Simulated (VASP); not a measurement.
# GaAs: single point with LDA

Crystal: GaAs.

```xyz
2
Lattice="0.0000 2.8751 2.8751 2.8751 0.0000 2.8751 2.8751 2.8751 0.0000" Properties=species:S:1:pos:R:3 pbc="T T T"
Ga    0.0000    0.0000    0.0000
As    1.4375    1.4375    1.4375
```

| Property | Result |
| --- | --- |
| Program | VASP 6.6.1 |
| Task | single point |
| Functional | LDA |
| Potentials or basis | VASP PAW LDA potentials, release 64 (Ga_d, As) |
| Cutoff | 500 eV |
| k mesh | 6 × 6 × 6 |
| Occupations | gaussian, width 0.1 eV |
| Spin | no spin polarisation |

```json
{
  "Pressure": "-4.5 GPa",
  "Band gap on the k mesh": "zero (filled and empty bands touch)"
}
```

Levels at points of the mesh, in eV from the Fermi level:
| k point | band 6 | band 7 | band 8 | band 9 | band 10 | band 11 | band 12 | band 13 |
| --- | --- | --- | --- | --- | --- | --- | --- | --- |
| (0.00, 0.00, 0.00) | -12.45 | -0.08 | -0.04 | -0.04 | -0.04 | 3.61 | 3.61 | 3.61 |
| (0.50, 0.00, 0.00) | -10.84 | -6.47 | -1.11 | -1.11 | 0.68 | 4.51 | 4.51 | 7.46 |
| (0.50, 0.50, 0.00) | -10.16 | -6.69 | -2.56 | -2.56 | 1.39 | 1.53 | 9.60 | 9.60 |

Run time: 13 s on 1 thread of Intel(R) Xeon(R) Processor (Emerald Rapids), on a shared host, peak memory 0.15 GiB.

Caveat: the cell stands under tension; semilocal functionals underestimate gaps, and a narrow one can read as zero.
